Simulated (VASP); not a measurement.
Wanted: the native input for a VASP 6.6.1 run.

* Task: single point
* Functional: PBE
* Potentials or basis: VASP PAW PBE potentials, release 64 (Tl_d, Cl)
* Cutoff: 400 eV
* k mesh: 7 × 7 × 7
* Occupations: gaussian, width 0.1872 eV
* Spin: no spin polarisation
* Dipole correction: no
* k mesh for the DOS: 11 × 11 × 11
* Occupations for the DOS: tetrahedron
* Further INCAR settings: ALGO = Normal; EDIFF = 1e-06

Crystal: TlCl.

```
Tl Cl
1.0
     3.84813    0.00000    0.00000
     0.00000    3.84813    0.00000
     0.00000    0.00000    3.84813
Tl Cl
1 1
Direct
  0.00000 0.00000 0.00000
  0.50000 0.50000 0.50000
```

These files were run (other wordings do the same):

POSCAR

```
TlCl
1.0
    3.8481340000      0.0000000000      0.0000000000
    0.0000000000      3.8481340000      0.0000000000
    0.0000000000      0.0000000000      3.8481340000
Tl Cl
1 1
Direct
    0.0000000000      0.0000000000      0.0000000000
    0.5000000000      0.5000000000      0.5000000000
```

INCAR.step1

```
SYSTEM = TlCl
ALGO = Normal ; EDIFF = 1E-6
ENCUT = 400 ; GGA = PE
GGA_COMPAT = .False. ; ISIF = 2
ISMEAR = 0 ; LASPH = .True.
LCHARG = .True. ; LORBIT = 11
LREAL = .False. ; LWAVE = .False.
NBANDS = 17 ; NEDOS = 2001
NELM = 120 ; PREC = Accurate
SIGMA = 0.1872
```

KPOINTS.step1

```
k-points
0
Gamma
  7 7 7
  0 0 0
```

INCAR.step2

```
SYSTEM = TlCl
ALGO = Normal ; EDIFF = 1E-6
ENCUT = 400 ; GGA = PE
GGA_COMPAT = .False. ; ICHARG = 11
ISIF = 2 ; ISMEAR = -5
LASPH = .True. ; LCHARG = .False.
LORBIT = 10 ; LREAL = .False.
LWAVE = .False. ; NEDOS = 1001
NELM = 120 ; PREC = Accurate
SIGMA = 0.1872
```

KPOINTS.step2

```
k-points
0
Gamma
  11 11 11
  0 0 0
```

Potentials or basis: VASP PAW PBE potentials, release 64 (Tl_d, Cl).

Run with:

```sh
$ cat potpaw_PBE.64/Tl_d/POTCAR potpaw_PBE.64/Cl/POTCAR > POTCAR
$ cp INCAR.step1 INCAR
$ cp KPOINTS.step1 KPOINTS
$ mpirun -np 1 vasp_std > vasp.out
$ cp INCAR.step2 INCAR
$ cp KPOINTS.step2 KPOINTS
$ mpirun -np 1 vasp_std > vasp.out
```

Results of the run:

```
Valence electrons inside the program's atomic spheres : Tl 11.10; Cl 5.10
```

It took 25 s on 1 thread of AMD EPYC 7R13 Processor (Zen 3) (shared host), peak memory 0.13 GiB.
